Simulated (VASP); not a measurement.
# B2I in VASP: single point with r2SCAN

Aim: the single point of B2I with r2SCAN.

Everything below comes from runs of VASP 6.6.1. Logs are shortened: lines on timing, memory, paths and dates and some standing lists are left out, and cuts for length are marked.

## Step 1: The cell of the first run

The typed cell holds 3 atoms: a = 3.776 Å, b = 3.776 Å, c = 4.314 Å, α = 90.00°, β = 90.00°, γ = 120.00°.

## Step 2: Single point, r2SCAN

POSCAR

```
B2I
1.0
    3.7760140000      0.0000000000      0.0000000000
   -1.8880070000      3.2701240000      0.0000000000
    0.0000000000      0.0000000000      4.3136320000
B I
2 1
Direct
    0.3333000000      0.6667000000      0.5000000000
    0.6666000000      0.3333000000      0.5000000000
    0.0000000000      0.0000000000      0.0000000000
```

INCAR.step1

```
SYSTEM = B2I
PREC     = Accurate       ! precision mode
ENCUT    = 550            ! plane-wave cutoff, eV
ISMEAR   = -1             ! smearing method
SIGMA    = 0.1            ! smearing width, eV
LREAL    = .FALSE.        ! projectors in reciprocal space
LASPH    = .TRUE.         ! aspherical terms in the spheres
NELM     = 120            ! most SCF steps
NBANDS   = 14             ! bands
GGA      = PE             ! functional
ALGO     = Normal         ! electronic algorithm
EDIFF    = 1E-5           ! SCF threshold, eV
LWAVE    = .TRUE.         ! write WAVECAR
LCHARG   = .FALSE.        ! write CHGCAR
GGA_COMPAT= .FALSE.
```

INCAR.step2

```
SYSTEM = B2I
PREC     = Accurate       ! precision mode
ENCUT    = 550            ! plane-wave cutoff, eV
EDIFF    = 1E-6           ! SCF threshold, eV
ISMEAR   = -1             ! smearing method
SIGMA    = 0.1            ! smearing width, eV
LREAL    = .FALSE.        ! projectors in reciprocal space
LASPH    = .TRUE.         ! aspherical terms in the spheres
NELM     = 120            ! most SCF steps
ALGO     = Normal         ! electronic algorithm
ISIF     = 2              ! what is computed and relaxed
LWAVE    = .FALSE.        ! write WAVECAR
LCHARG   = .TRUE.         ! write CHGCAR
METAGGA  = R2SCAN         ! meta-GGA
LMIXTAU  = .TRUE.       
LELF     = .TRUE.         ! ELF
LVHAR    = .TRUE.       
NBANDS   = 14             ! bands
ISTART   = 1            
GGA_COMPAT= .FALSE.
```

KPOINTS

```
Automatic mesh
0
G
  10 10 8
  0 0 0
```

Potentials or basis: VASP PAW PBE potentials, release 64 (B, I).

The run is started by

```sh
> cat potpaw_PBE.64/B/POTCAR potpaw_PBE.64/I/POTCAR > POTCAR
> cp INCAR.step1 INCAR
> mpirun -np 1 vasp_std > vasp.out
> cp INCAR.step2 INCAR
> mpirun -np 1 vasp_std > vasp.out
```

OUTCAR:

```text
SYSTEM = B2I
   PREC = Accurate
   ENCUT = 550
   EDIFF = 1E-6
   ISMEAR = -1
   LREAL = .FALSE.
   LASPH = .TRUE.
   NELM = 120
   ISIF = 2
   METAGGA = R2SCAN
   ISTART = 1

 ion  position               nearest neighbor table
   1  0.333  0.667  0.500-
   2  0.667  0.333  0.500-
   3  0.000  0.000  0.000-

  LATTYP: Found a hexagonal cell.
 ALAT       =     3.7760140000
 C/A-ratio  =     1.1423771204

  Lattice vectors:

 A1 = (   3.7760140000,   0.0000000000,   0.0000000000)
 A2 = (  -1.8880070000,   3.2701240000,   0.0000000000)
 A3 = (   0.0000000000,   0.0000000000,   4.3136320000)

Analysis of symmetry for initial positions (statically):
=====================================================================
 Subroutine PRICEL returns:
 Original cell was already a primitive cell.

 Routine SETGRP: Setting up the symmetry group for a
 hexagonal supercell.

 Subroutine GETGRP returns: Found  4 space group operations
 (whereof  4 operations were pure point group operations)
 out of a pool of 24 trial point group operations.

The static configuration has the point symmetry C_2v.

Analysis of symmetry for dynamics (positions and initial velocities):
=====================================================================
 Subroutine PRICEL returns:
 Original cell was already a primitive cell.

 Routine SETGRP: Setting up the symmetry group for a
 hexagonal supercell.

 Subroutine GETGRP returns: Found  4 space group operations
 (whereof  4 operations were pure point group operations)
 out of a pool of 24 trial point group operations.

The dynamic configuration has the point symmetry C_2v.

 Subroutine INISYM returns: Found  4 space group operations
 (whereof  4 operations are pure point group operations),
 and found     1 'primitive' translations

----------------------------------------------------------------------------------------

                                     Primitive cell

  volume of cell :      53.2649

  direct lattice vectors                    reciprocal lattice vectors
     3.776014000  0.000000000  0.000000000     0.264829527  0.152899401  0.000000000
    -1.888007000  3.270124000  0.000000000     0.000000000  0.305798802  0.000000000
     0.000000000  0.000000000  4.313632000     0.000000000  0.000000000  0.231823206

[... 92 lines left out ...]
   ISYM   =      2    0-nonsym 1-usesym 2-fastsym
   POTIM  = 0.5000    time-step for ionic-motion
   TEBEG  =    0.0;   TEEND  =   0.0 temperature during run
   PSTRESS=    0.0 pullay stress
   NELECT =      13.0000    total number of electrons
   NUPDOWN=      -1.0000    fix difference up-down
   EMIN   =  10.00;   EMAX   =-10.00  energy-range for DOS
   EFERMI =   0.00;   METHOD = LEGACY
   ISMEAR =    -1;   SIGMA  =   0.10  broadening in eV -4-tet -1-fermi 0-gaus
   EFERMI_NEDOS =   21; number of points for ismear=-14 and -15
   IALGO  =     38    algorithm
   IMIX   =      4    mixing-type and parameters
     AMIX     =   0.40;   BMIX     =  1.00
     AMIX_MAG =   1.60;   BMIX_MAG =  1.00
  volume/ion in A,a.u.               =      17.75       119.82
  Fermi-wavevector in a.u.,A,eV,Ry     =   1.023079  1.933338 14.241078  1.046690
  Thomas-Fermi vector in A             =   2.156793
   LORBIT       =      0    0 simple, 1 ext, 2 COOP (PROOUT), +10 PAW based schemes
   METAGGA = R2SCAN    functional components
   LHFCALC =     F    Hartree Fock is set to
   AEXX    =    0.0000 exact exchange contribution
   IVDW    =     0    specifies the selected vdW correction
   LEPSILON=     F    determine dielectric tensor
   LRPA    =     F    only Hartree local field effects (RPA)
 non-spin polarized calculation
  energy-cutoff  :      550.00
  volume of cell :       53.26
 maximum number of plane-waves:      1584
 NGX is ok and might be reduce to    30

 number of electron      13.0000001 magnetization

 Free energy of the ion-electron system (eV)
  ---------------------------------------------------
  ext. energy  EPLUGINS =         0.00000000
  ---------------------------------------------------
  free energy    TOTEN  =       -33.87715130 eV

  energy without entropy =      -33.82605238  energy(sigma->0) =      -33.85160184

 E-fermi :   5.1408     XC(G=0): -10.4969

 val. band max:        5.1328383463   @ k =   0.0000   0.4000   0.2500
 cond. band min:       5.1786097596   @ k =  -0.2000   0.1000   0.1250
 fundamental gap:      0.0457714132
 Fermi energy:         5.1407591542

 k-point     1 :       0.0000    0.0000    0.0000
  band No.  band energies     occupation
      1      -9.6076      2.00000
      2      -2.3482      2.00000
      3       0.3249      2.00000
      4       3.8828      1.99999
      5       3.8832      1.99999
      6       4.7575      1.95762
      7       4.7593      1.95685
      8       7.1595      0.00000
      9       9.2622      0.00000
     10      10.7248      0.00000
     11      11.1655      0.00000
     12      11.4402      0.00000
     13      11.4426      0.00000
     14      15.6616      0.00000
[... 377 lines left out ...]
      1      -8.6348      2.00000
      2      -2.7071      2.00000
      3      -0.1336      2.00000
      4       1.7680      2.00000
      5       1.8398      2.00000
      6       4.6941      1.97729
      7       4.8564      1.88993
      8       6.8092      0.00000
      9       8.3601      0.00000
     10       9.3115      0.00000
     11      10.5409      0.00000
     12      14.0879      0.00000
     13      15.3151      0.00000
     14      15.5350      0.00000

 [... further k-points ...]

------------------------ aborting loop because EDIFF is reached ----------------------------------------

  FORCE on cell =-STRESS in cart. coord.  units (eV):
  Direction    XX          YY          ZZ          XY          YZ          ZX
  --------------------------------------------------------------------------------------
  -------------------------------------------------------------------------------------
  Total       -6.3550581     -6.3567084      1.7902623      0.0000000      0.0000000      0.0000000
  in kB     -191.1565572   -191.2061955     53.8500795      0.0000000      0.0000000      0.0000000
  external PRESSURE =    -109.5042244 kB  Pullay stress =       0.0000000 kB

 VOLUME and BASIS-vectors are now :
 -----------------------------------------------------------------------------
  energy-cutoff  :      550.00
  volume of cell :       53.26
      direct lattice vectors                 reciprocal lattice vectors
     3.776014000  0.000000000  0.000000000     0.264829527  0.152899401  0.000000000
    -1.888007000  3.270124000  0.000000000     0.000000000  0.305798802  0.000000000
     0.000000000  0.000000000  4.313632000     0.000000000  0.000000000  0.231823206

 POSITION                                       TOTAL-FORCE (eV/Angst)
 -----------------------------------------------------------------------------------
     -0.00019      2.18019      2.15682        -0.000190      0.000729      0.000000
      1.88782      1.08993      2.15682        -0.000190     -0.000729      0.000000
      0.00000      0.00000      0.00000         0.000380      0.000000      0.000000
 -----------------------------------------------------------------------------------
    total drift:                                0.000002      0.000000     -0.000000

  FREE ENERGIE OF THE ION-ELECTRON SYSTEM (eV)
  ---------------------------------------------------
  free  energy   TOTEN  =       -33.8771513039 eV

  energy  without entropy=      -33.8260523800  energy(sigma->0) =      -33.85160184
```

OSZICAR.step1:

```text
N       E                     dE             d eps       ncg     rms          rms(c)
DAV:   1     0.294016235165E+02    0.29402E+02   -0.50589E+03  4340   0.764E+02
DAV:   2    -0.833333601840E+01   -0.37735E+02   -0.35076E+02  5730   0.127E+02
DAV:   3    -0.101140058152E+02   -0.17807E+01   -0.17515E+01  5576   0.238E+01
DAV:   4    -0.101287225980E+02   -0.14717E-01   -0.14711E-01  5192   0.269E+00
DAV:   5    -0.101289081721E+02   -0.18557E-03   -0.18557E-03  5786   0.320E-01    0.671E+00
DAV:   6    -0.980466511876E+01    0.32424E+00   -0.13641E+00  5280   0.432E+00    0.398E+00
DAV:   7    -0.979387310180E+01    0.10792E-01   -0.72545E-02  5204   0.146E+00    0.261E+00
DAV:   8    -0.979008457289E+01    0.37885E-02   -0.16422E-02  5150   0.772E-01    0.474E-01
DAV:   9    -0.978928939210E+01    0.79518E-03   -0.19419E-03  5144   0.226E-01    0.821E-02
DAV:  10    -0.978931265422E+01   -0.23262E-04   -0.15270E-04  5414   0.706E-02    0.360E-02
DAV:  11    -0.978931211420E+01    0.54001E-06   -0.24143E-06  3442   0.103E-02
   1 F= -.97893121E+01 E0= -.97622398E+01  d E =-.541445E-01
```

It took 10 min on 1 thread of Intel Xeon 8481C, shared host; peak memory 0.27 GiB.

What came out:

```
Free energy            : -33.8772 eV
Pressure               : -11.0 GPa
Band gap on the k mesh : zero (an odd number of electrons rules out a gap without spin polarisation)
```

Stress tensor (GPa, compression positive):
```
-19.12   0.00   0.00
  0.00 -19.12   0.00
  0.00   0.00   5.39
```

Levels at points of the mesh, in eV from the Fermi level:
```tsv
k point	band 3	band 4	band 5	band 6	band 7	band 8	band 9	band 10
(0.00, 0.00, 0.00)	-4.82	-1.26	-1.26	-0.38	-0.38	2.02	4.12	5.58
(0.50, 0.00, 0.00)	-4.91	-3.55	-2.58	-1.97	0.05	0.99	2.33	3.75
(0.00, 0.50, 0.00)	-4.91	-3.55	-2.58	-1.97	0.05	0.99	2.33	3.75
(0.00, 0.00, 0.50)	-0.75	-0.75	-0.21	-0.21	0.09	0.57	2.40	4.27
(0.50, 0.00, 0.50)	-6.93	-5.70	-1.85	-1.79	-0.96	1.63	4.50	5.10
(0.00, 0.50, 0.50)	-6.93	-5.70	-1.85	-1.79	-0.96	1.63	4.50	5.10
```

Caveat: the stress differs along the axes, from -19 to 5 GPa; the PAW data sets were made with another functional, which shifts forces and pressure a little; spin-orbit coupling is left out, which moves the levels of the heavy elements; an odd number of electrons without spin polarisation forces a metal; a magnetic or distorted state may lie lower.

The gap in the log of VASP goes by the Fermi energy; the results here count the filled bands.